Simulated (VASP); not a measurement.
# Te2W in VASP: single point with PBEsol+D3(BJ)

Aim: the single point of Te2W with PBEsol+D3(BJ).

Program: VASP 6.6.1. These are calculated values, not measurements. Logs are shortened: lines on timing, memory, paths and dates and some standing lists are left out, and cuts for length are marked.

**1. The cell of the first run**

The cell holds a slab with vacuum, 3 atoms: a = 3.403 Å, b = 3.403 Å, c = 21.840 Å, α = 90.00°, β = 90.00°, γ = 120.00°.

**2. Single point, PBEsol+D3(BJ)**

File INCAR:

```
SYSTEM = Te2W
  ALGO = Normal
  DIPOL = 0.5 0.5 0.425
  EDIFF = 1E-6
  ENCUT = 400
  GGA = PS
  GGA_COMPAT = .FALSE.
  IDIPOL = 3
  ISIF = 2
  ISMEAR = 0
  IVDW = 12
  LASPH = .TRUE.
  LCHARG = .FALSE.
  LDIPOL = .TRUE.
  LREAL = .FALSE.
  LWAVE = .FALSE.
  NBANDS = 20
  NELM = 120
  NELMDL = -8
  PREC = Accurate
  SIGMA = 0.04
```

File KPOINTS:

```
k-points
0
G
  12 12 1
  0 0 0
```

File POSCAR:

```
Te2W
1.0
    3.4027435970      0.0000000000      0.0000000000
   -1.7013717985      2.9468623976      0.0000000000
    0.0000000000      0.0000000000     21.8400000000
Te W
2 1
Direct
    0.6666666667      0.3333333333      0.3404892874
    0.6666666667      0.3333333333      0.5092810701
    0.3333333333      0.6666666667      0.4248626070
```

Potentials or basis: VASP PAW PBE potentials, release 64 (Te, W_sv).

Started as:

```console
$ cat potpaw_PBE.64/Te/POTCAR potpaw_PBE.64/W_sv/POTCAR > POTCAR
$ mpirun -np 1 vasp_std > vasp.out
```

OUTCAR:

```text
SYSTEM = Te2W
   EDIFF = 1E-6
   ENCUT = 400
   GGA = PS
   ISIF = 2
   ISMEAR = 0
   IVDW = 12
   LASPH = .TRUE.
   LREAL = .FALSE.
   NELM = 120
   NELMDL = -8
   PREC = Accurate
 IVDW          = 12

 ion  position               nearest neighbor table
   1  0.667  0.333  0.340-   3 2.69   3 2.69   3 2.69
   2  0.667  0.333  0.509-   3 2.69   3 2.69   3 2.69
   3  0.333  0.667  0.425-   1 2.69   1 2.69   1 2.69   2 2.69   2 2.69   2 2.69

  LATTYP: Found a hexagonal cell.
 ALAT       =     3.4027435970
 C/A-ratio  =     6.4183501864

  Lattice vectors:

 A1 = (   3.4027435970,   0.0000000000,   0.0000000000)
 A2 = (  -1.7013717985,   2.9468623976,   0.0000000000)
 A3 = (   0.0000000000,   0.0000000000,  21.8400000000)

Analysis of symmetry for initial positions (statically):
=====================================================================
 Subroutine PRICEL returns:
 Original cell was already a primitive cell.

 Routine SETGRP: Setting up the symmetry group for a
 hexagonal supercell.

 Subroutine GETGRP returns: Found  6 space group operations
 (whereof  6 operations were pure point group operations)
 out of a pool of 24 trial point group operations.

The static configuration has the point symmetry C_3v.

Analysis of symmetry for dynamics (positions and initial velocities):
=====================================================================
 Subroutine PRICEL returns:
 Original cell was already a primitive cell.

 Routine SETGRP: Setting up the symmetry group for a
 hexagonal supercell.

 Subroutine GETGRP returns: Found  6 space group operations
 (whereof  6 operations were pure point group operations)
 out of a pool of 24 trial point group operations.

The dynamic configuration has the point symmetry C_3v.

 Subroutine INISYM returns: Found  6 space group operations
 (whereof  6 operations are pure point group operations),
 and found     1 'primitive' translations

----------------------------------------------------------------------------------------

                                     Primitive cell

  volume of cell :     218.9988

  direct lattice vectors                    reciprocal lattice vectors
     3.402743597  0.000000000  0.000000000     0.293880503  0.169671988  0.000000000
    -1.701371799  2.946862398  0.000000000     0.000000000  0.339343975  0.000000000
     0.000000000  0.000000000 21.840000000     0.000000000  0.000000000  0.045787546

  length of vectors
     3.402743597  3.402743597 21.840000000     0.339343975  0.339343975  0.045787546

  position of ions in fractional coordinates (direct lattice)
     0.666666667  0.333333333  0.340489287
     0.666666667  0.333333333  0.509281070
     0.333333333  0.666666667  0.424862607

  ion indices of the primitive-cell ions
   primitive index   ion index
                 1           1
                 2           2
                 3           3

----------------------------------------------------------------------------------------

 KPOINTS: k-points

Automatic generation of k-mesh.
 Grid dimensions read from file:
 generate k-points for:   12   12    1

 Generating k-lattice:

  Cartesian coordinates                     Fractional coordinates (reciprocal lattice)
     0.024490042  0.014139332  0.000000000     0.083333333 -0.000000000  0.000000000
     0.000000000  0.028278665  0.000000000     0.000000000  0.083333333  0.000000000
     0.000000000  0.000000000  0.045787546     0.000000000  0.000000000  1.000000000

  Length of vectors
     0.028278665  0.028278665  0.045787546

  Shift w.r.t. Gamma in fractional coordinates (k-lattice)
     0.000000000  0.000000000  0.000000000

 Subroutine IBZKPT returns following result:
 ===========================================

 Found     19 irreducible k-points:

 Following reciprocal coordinates:
            Coordinates               Weight
  0.000000  0.000000  0.000000      1.000000
  0.083333  0.000000  0.000000      6.000000
  0.166667  0.000000  0.000000      6.000000
  0.250000 -0.000000  0.000000      6.000000
  0.333333  0.000000  0.000000      6.000000
  0.416667  0.000000  0.000000      6.000000
[... 11 lines left out ...]
  0.333333  0.250000  0.000000     12.000000
  0.333333  0.333333  0.000000      2.000000
   k-points           NKPTS =     19   k-points in BZ     NKDIM =     19   number of bands    NBANDS=     20
   number of dos      NEDOS =    301   number of ions     NIONS =      3
   total plane-waves  NPLWV =  82944
   dimension x,y,z NGX =    24 NGY =   24 NGZ =  144
   dimension x,y,z NGXF=    48 NGYF=   48 NGZF=  288
   ions per type =               2   1
   NGX,Y,Z   is equivalent  to a cutoff of  11.73, 11.73, 10.96 a.u.
   NGXF,Y,Z  is equivalent  to a cutoff of  23.45, 23.45, 21.92 a.u.
 SYSTEM =  Te2W
   PREC   = accura    normal or accurate (medium, high low for compatibility)
   ISTART =      0    job   : 0-new  1-cont  2-samecut
   ICHARG =      2    charge: 1-file 2-atom 10-const
   ISPIN  =      1    spin polarized calculation?
   LNONCOLLINEAR =      F non collinear calculations
   LSORBIT =      F    spin-orbit coupling
   LASPH  =      T    aspherical Exc in radial PAW
   ENCUT  =  400.0 eV  29.40 Ry    5.42 a.u.   5.55  5.55 35.62*2*pi/ulx,y,z
   NELM   =    120;   NELMIN=  2; NELMDL= -8     # of ELM steps
   EDIFF  = 0.1E-05   stopping-criterion for ELM
   LREAL  =      F    real-space projection
   EDIFFG = 0.1E-04   stopping-criterion for IOM
   NSW    =      0    number of steps for IOM
   IBRION =     -1    ionic relax: 0-MD 1-quasi-New 2-CG
   NFREE  =      0    steps in history (QN), initial steepest desc. (CG)
   ISIF   =      2    stress and relaxation
   ISYM   =      2    0-nonsym 1-usesym 2-fastsym
   POTIM  = 0.5000    time-step for ionic-motion
   TEBEG  =    0.0;   TEEND  =   0.0 temperature during run
   PSTRESS=    0.0 pullay stress
   NELECT =      26.0000    total number of electrons
   NUPDOWN=      -1.0000    fix difference up-down
   EMIN   =  10.00;   EMAX   =-10.00  energy-range for DOS
   EFERMI =   0.00;   METHOD = LEGACY
   ISMEAR =     0;   SIGMA  =   0.04  broadening in eV -4-tet -1-fermi 0-gaus
   EFERMI_NEDOS =   21; number of points for ismear=-14 and -15
   IALGO  =     38    algorithm
   IMIX   =      4    mixing-type and parameters
     AMIX     =   0.40;   BMIX     =  1.00
     AMIX_MAG =   1.60;   BMIX_MAG =  1.00
  volume/ion in A,a.u.               =      73.00       492.63
  Fermi-wavevector in a.u.,A,eV,Ry     =   0.804610  1.520492  8.808372  0.647397
  Thomas-Fermi vector in A             =   1.912699
   LORBIT       =      0    0 simple, 1 ext, 2 COOP (PROOUT), +10 PAW based schemes
   GGA     = PS    functional components
   LHFCALC =     F    Hartree Fock is set to
   AEXX    =    0.0000 exact exchange contribution
   IVDW    =    12    specifies the selected vdW correction
   LEPSILON=     F    determine dielectric tensor
   LRPA    =     F    only Hartree local field effects (RPA)
 non-spin polarized calculation
 Gauss-broadening in eV      SIGMA  =   0.04
  energy-cutoff  :      400.00
  volume of cell :      219.00
 maximum number of plane-waves:      4049
 NGX is ok and might be reduce to    24
   NGX = 11   NGY = 11   NGZ = 71

 dipolmoment           0.000000      0.000000      0.000050 electrons x Angstroem

 number of electron      26.0000006 magnetization

 dipolmoment           0.000000      0.000000     -0.000070 electrons x Angstroem

 Free energy of the ion-electron system (eV)
  ---------------------------------------------------
  ext. energy  EPLUGINS =         0.00000000
  ---------------------------------------------------
  free energy    TOTEN  =       -20.97843357 eV

  energy without entropy =      -20.97843357  energy(sigma->0) =      -20.97843357

 E-fermi :  -0.2096     XC(G=0):  -4.0396

 val. band max:       -0.4174741553   @ k =   0.3333   0.3333   0.0000
 cond. band min:       0.8498314061   @ k =   0.1667   0.1667   0.0000
 fundamental gap:      1.2673055614
 Fermi energy:        -0.2095896796

 k-point     1 :       0.0000    0.0000    0.0000
  band No.  band energies     occupation
      1     -74.1373      2.00000
      2     -38.4465      2.00000
      3     -38.2834      2.00000
      4     -38.2834      2.00000
      5     -13.9359      2.00000
      6     -12.7763      2.00000
[... 12 lines left out ...]
     19       3.8939      0.00000
     20       4.5125      0.00000

 k-point     2 :       0.0833    0.0000    0.0000
  band No.  band energies     occupation
      1     -74.1369      2.00000
      2     -38.4443      2.00000
      3     -38.2943      2.00000
      4     -38.2860      2.00000
      5     -13.8183      2.00000
      6     -12.6965      2.00000
[... 12 lines left out ...]
     19       4.0277      0.00000
     20       4.6613      0.00000

 k-point     3 :       0.1667    0.0000    0.0000
  band No.  band energies     occupation
      1     -74.1358      2.00000
      2     -38.4383      2.00000
      3     -38.3238      2.00000
      4     -38.2930      2.00000
      5     -13.4746      2.00000
      6     -12.4633      2.00000
[... 12 lines left out ...]
     19       4.4083      0.00000
     20       4.9975      0.00000

 k-point     4 :       0.2500   -0.0000    0.0000
  band No.  band energies     occupation
      1     -74.1342      2.00000
      2     -38.4301      2.00000
      3     -38.3640      2.00000
      4     -38.3025      2.00000
      5     -12.9346      2.00000
      6     -12.0997      2.00000
[... 314 lines left out ...]
 k-point    18 :       0.3333    0.2500    0.0000
  band No.  band energies     occupation
      1     -74.1305      2.00000
      2     -38.4157      2.00000
      3     -38.4107      2.00000
      4     -38.3678      2.00000
      5     -11.0220      2.00000
      6     -10.8702      2.00000
[... 12 lines left out ...]
     19       5.4427      0.00000
     20       6.6133      0.00000

 k-point    19 :       0.3333    0.3333    0.0000
  band No.  band energies     occupation
      1     -74.1303      2.00000
      2     -38.4096      2.00000
      3     -38.4030      2.00000
      4     -38.3871      2.00000
      5     -10.8747      2.00000
      6     -10.7756      2.00000
[... 12 lines left out ...]
     19       4.8810      0.00000
     20       6.6359      0.00000

------------------------ aborting loop because EDIFF is reached ----------------------------------------

 vacuum level on the upper side and lower side of the slab       (xc-potential included)        -0.008        -0.007

 Edisp (eV)   -1.11100

 E8    (eV) :    -0.7995

  FORCE on cell =-STRESS in cart. coord.  units (eV):
  Direction    XX          YY          ZZ          XY          YZ          ZX
  --------------------------------------------------------------------------------------
  -------------------------------------------------------------------------------------
  Total       1.16489     1.16489     0.16226     0.00000     0.00000     0.00000
  in kB       8.52228     8.52228     1.18711     0.00000     0.00000     0.00000
  external pressure =        6.08 kB  Pullay stress =        0.00 kB

 VOLUME and BASIS-vectors are now :
 -----------------------------------------------------------------------------
  energy-cutoff  :      400.00
  volume of cell :      219.00
      direct lattice vectors                 reciprocal lattice vectors
     3.402743597  0.000000000  0.000000000     0.293880503  0.169671988  0.000000000
    -1.701371799  2.946862398  0.000000000     0.000000000  0.339343975  0.000000000
     0.000000000  0.000000000 21.840000000     0.000000000  0.000000000  0.045787546

 POSITION                                       TOTAL-FORCE (eV/Angst)
 -----------------------------------------------------------------------------------
      1.70137      0.98229      7.43629         0.000000      0.000000     -0.058326
      1.70137      0.98229     11.12270         0.000000      0.000000      0.045655
     -0.00000      1.96457      9.27900        -0.000000     -0.000000      0.012671
 -----------------------------------------------------------------------------------
    total drift:                                0.000000      0.000000      0.000339

  FREE ENERGIE OF THE ION-ELECTRON SYSTEM (eV)
  ---------------------------------------------------
  free  energy   TOTEN  =       -22.0894285969 eV

  energy  without entropy=      -22.0894285969  energy(sigma->0) =      -22.08942860

 vacuum level on the upper side and lower side of the slab         4.256         4.259
```

Wall time 57 s (1 thread of Intel Xeon Platinum 8488C (Sapphire Rapids), shared host); peak memory 0.29 GiB.

What came out:

```yaml
Free_energy: -22.0894 eV
Largest_force: 0.058 eV/Å
Band_gap_on_the_k_mesh: 1.27 eV (least direct gap 1.54 eV)
Dispersion_energy_per_atom: -0.370 eV
```

Forces in eV/Å, atoms in the order of the input:
```
Te   0.000  0.000 -0.058
Te   0.000  0.000  0.046
W    0.000  0.000  0.013
```

Caveat: the PAW data sets were made with another functional, which shifts forces and pressure a little; spin-orbit coupling is left out, which moves the levels of the heavy elements.
